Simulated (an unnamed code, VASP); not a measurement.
**Two plane-wave programs on TiO2**

```xyz
6
Lattice="4.5974 0.0000 0.0000 0.0000 4.5974 0.0000 0.0000 0.0000 2.9929" Properties=species:S:1:pos:R:3 pbc="T T T"
Ti    0.0000    0.0000    0.1003
Ti    2.2987    2.2987    1.5967
O     1.4028    1.4028   -0.1500
O     0.8958    3.7015    1.3464
O     3.1945    3.1945   -0.1500
O     3.7015    0.8958    1.3464
```

Change from the starting cell: mode 8 (254.5 1/cm) frozen in, largest displacement +0.150 Å.

Alike in both runs: task single point; functional r2SCAN; k mesh 6 × 6 × 8; occupations gaussian, width 0.05 eV; no spin polarisation; Hubbard terms Ti d U = 4.0 eV.

|  | VASP | unnamed code |
| --- | --- | --- |
| version | VASP 6.6.1 | unnamed code |
| potentials or method | VASP PAW PBE potentials, release 64 (Ti_sv, O) | scalar-relativistic, plane waves, PAW |
| plane-wave cutoff (eV) | 520 | 500 |
| valence electrons in the cell | 48 | 48 |

```csv
,VASP,unnamed code,unnamed code less VASP
gap on the k mesh at the Fermi level (eV),3.42,3.34,-0.080
least direct gap on the mesh (eV),3.87,3.78,-0.088
pressure (GPa),14.9,8.9,-5.99
"traceless stress, the component that is largest in VASP (GPa)",3.87,2.77,-1.092
rms of the force components (eV/Å),1.432,0.989,-0.4430
```

VASP's potentials were made for PBE, not for r2SCAN. The programs project onto different local orbitals, so the same U acts differently, and such runs can settle in different states. Atom by atom the forces differ by 0.443 eV/Å (rms over components).

How long it took:

- unnamed code: 10 s of wall time on 2 threads of an AMD EPYC 7R43 (Zen 3), started by `dft run input.yaml --threads 2 --pin off --max-ram 5120MiB --backend cpu --events-out ev --progress --plain --runs-dir out`.

Each time is that of a single run on a shared host, so it is rough. A run may also have computed things that aren't shown. The unnamed code was a development build.
